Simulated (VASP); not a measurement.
Write the native input for VASP 6.6.1 that does the following.

| Property | Result |
| --- | --- |
| Task | relaxation of cell and atoms |
| Functional | LDA |
| Potentials or basis | VASP PAW LDA potentials, release 64 (Ni) |
| Cutoff | 600 eV |
| k mesh | 9 × 9 × 13 |
| Occupations | fermi-dirac, width 0.1 eV |
| Spin | no spin polarisation |
| Dipole correction | no |
| Further INCAR settings | ALGO = Normal; EDIFF = 1e-06; IBRION = 2; EDIFFG = -0.01; NSW = 80; ISIF = 3 |

The structure of Ni lies in POSCAR:

```
Ni
1.0
    3.9540713024      0.0000000000      0.0000000000
   -1.9770356512      3.4243261962      0.0000000000
    0.0000000000      0.0000000000      2.4238457083
Ni
3
Direct
    0.0000000000      0.0000000000      0.0000000000
    0.3333333333      0.6666666667      0.5000000000
    0.6666666667      0.3333333333      0.5000000000
```

This isn't the form of Ni at room conditions, which is fcc.

The input as run:

INCAR

```
ALGO     = Normal         # electronic algorithm
EDIFF    = 1E-6           # SCF threshold, eV
EDIFFG   = -0.01          # ionic threshold
ENCUT    = 600            # plane-wave cutoff, eV
GGA      = CA             # functional
IBRION   = 2              # ionic algorithm
ISIF     = 3              # what is computed and relaxed
ISMEAR   = -1             # smearing method
LASPH    = T              # aspherical terms in the spheres
LCHARG   = F              # write CHGCAR
LREAL    = F              # projectors in reciprocal space
LWAVE    = F              # write WAVECAR
NELM     = 100            # most SCF steps
NSW      = 80             # ionic steps
PREC     = Accurate       # precision mode
SIGMA    = 0.1            # smearing width, eV
```

KPOINTS

```
k-points
0
Gamma
  9 9 13
```

Potentials or basis: VASP PAW LDA potentials, release 64 (Ni).

Run with:

```sh
$ cat potpaw_LDA.64/Ni/POTCAR > POTCAR
$ mpirun -np 1 vasp_std > vasp.out
```

It gave:

```
Relaxed volume                        : 10.18 Å³/atom
Relaxed cell                          : a = 3.886 Å, b = 3.886 Å, c = 2.335 Å, α = 90.00°, β = 90.00°, γ = 120.00°
Space group after relaxing (to 0.1 Å) : P6/mmm (No. 191)
Energy gained by relaxing             : 39.1 meV/atom
Ionic steps                           : 9
Pressure after relaxing               : 0.0 GPa
Band gap on the k mesh                : zero (bands 15 and 16 overlap by 0.61 eV)
```

Caveat: the run has no spin polarisation.

Wall time 6.9 min on 1 thread of Intel Xeon 8259CL, with other jobs on the host, peak memory 0.18 GiB.
